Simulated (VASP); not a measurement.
C, 2 atoms in the cell. The cell holds a slab with vacuum, 2 atoms: a = 2.410 Å, b = 2.410 Å, c = 28.000 Å, α = 90.00°, β = 90.00°, γ = 120.00°. 

| Property | Result |
| --- | --- |
| Program | VASP 6.6.1 |
| Task | single point |
| Functional | PBE |
| Potentials or basis | VASP PAW PBE potentials, release 64 (C) |
| Cutoff | 520 eV |
| k mesh | 21 × 21 × 1 |
| Occupations | gaussian, width 0.1 eV |
| Spin | no spin polarisation |
| Dipole correction | yes |
| Further INCAR settings | ALGO = Normal; EDIFF = 1e-06; NBANDS = 11; NELMDL = -8 |

Potentials or basis: VASP PAW PBE potentials, release 64 (C).

Launch:

```bash
$ cat potpaw_PBE.64/C/POTCAR > POTCAR
$ mpirun -np 1 vasp_std > vasp.out
```

Hardware: 1 thread of AMD EPYC (Zen 4), on a shared host.

How long does it take, and how much memory?

It took 2.1 min on 1 thread of AMD EPYC (Zen 4) (shared host), peak memory 0.23 GiB. Counts: scf iterations 24, k points 48.
